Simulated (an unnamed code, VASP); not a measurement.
**Two plane-wave programs on BaTiO3**

```
Ba Ti O
1.0
     3.99404    0.00000    0.00000
     0.00000    3.99404    0.00000
     0.00000    0.00000    3.99404
Ba Ti O
1 1 3
Direct
  0.50000 0.50000 0.50000
  0.00000 0.00000 0.00000
  0.50000 0.00000 0.00000
  0.00000 0.50000 0.00000
  0.00000 0.00000 0.50000
```

Alike in both runs: task single point; functional r2SCAN; k mesh 8 × 8 × 8; occupations gaussian, width 0.02 eV; no spin polarisation.

|  | VASP | unnamed code |
| --- | --- | --- |
| version | VASP 6.6.1 | unnamed code |
| potentials or method | VASP PAW PBE potentials, release 64 (Ba_sv, Ti_sv, O) | scalar-relativistic, plane waves, PAW |
| plane-wave cutoff (eV) | 520 | 500 |
| valence electrons in the cell | 40 | 40 |

VASP gave:

```
gap on the k mesh at the Fermi level (eV) : 2.15
least direct gap on the mesh (eV)         : 2.30
pressure (GPa)                            : 2.0
```

What did the unnamed code give for the same quantities?

gap on the k mesh at the Fermi level (eV): 2.17; least direct gap on the mesh (eV): 2.28; pressure (GPa): 0.0.

VASP's potentials were made for PBE, not for r2SCAN. With one functional, cell and mesh, what is left measures potentials, basis and numerics.

Spin-orbit coupling is off throughout.

Cost of the runs:

|  | VASP | unnamed code |
| --- | --- | --- |
| wall time | not given | 11 s |
| run on | 1 core | 1 thread |
| processor | Intel Xeon 8259CL | AMD EPYC 7R32 (Zen 2) |
| launch command | `mpirun -np 1 vasp_std > vasp.out` | `dft run input.yaml --threads 1 --pin off --max-ram 2560MiB --backend cpu --events-out ev --progress --plain --runs-dir out` |

Each time is that of a single run on a shared host, so it is rough. A run may also have computed things that aren't shown. The unnamed code was a development build. These times show the scale of the cost.
